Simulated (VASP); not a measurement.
A run of VASP 6.6.1 is set up as follows.

Contents of INCAR:

```
  PREC = Accurate
  ENCUT = 600
  EDIFF = 1E-7
  ISMEAR = 0
  SIGMA = 0.1
  LREAL = False
  LASPH = True
  NELM = 100
  ALGO = Fast
  ISIF = 3
  LWAVE = False
  LCHARG = False
  GGA = PE
  IBRION = 2
  NSW = 90
  EDIFFG = -0.04
```

Contents of KPOINTS:

```
Automatic mesh
0
Gamma
  6 6 2
```

Contents of POSCAR:

```
SrAg2B2
1.0
    2.8672543700     -1.6529165200      0.0000000000
    2.8672543700      1.6529165200      0.0000000000
   -1.8649554000      0.0000000000      7.5638507800
Sr Ag B
1 2 2
Direct
    0.0000000000      0.0000000000      0.5000000000
    0.2248049800      0.2248049800      0.1648365000
    0.7751950200      0.7751950200      0.8351635000
    0.3967544400      0.3967544400      0.6953097600
    0.6032455600      0.6032455600      0.3046902400
```

Potentials or basis: VASP PAW PBE potentials, release 64 (Sr_sv, Ag, B).

Command:

```sh
$ cat potpaw_PBE.64/Sr_sv/POTCAR potpaw_PBE.64/Ag/POTCAR potpaw_PBE.64/B/POTCAR > POTCAR
$ mpirun -np 1 vasp_std > vasp.out
```

(1) What does it give for the relaxed volume?

(2) Predict the space group after relaxing (to 0.1 Å).

Answers

(1) 17.70 Å³/atom.

(2) R-3m (No. 166).

Caveat: the k points lie up to 0.53 Å⁻¹ apart in the final cell, too coarse for converged energies and pressures of a metal; the volume moved by over 15 % at a fixed basis, so the end points are rough.

The PBE cell relaxation behind this (5 atoms in its input) took 14 min (wall time) on one MPI rank of AMD EPYC 9R45 (Zen 5). The host was shared, so the time is rough.
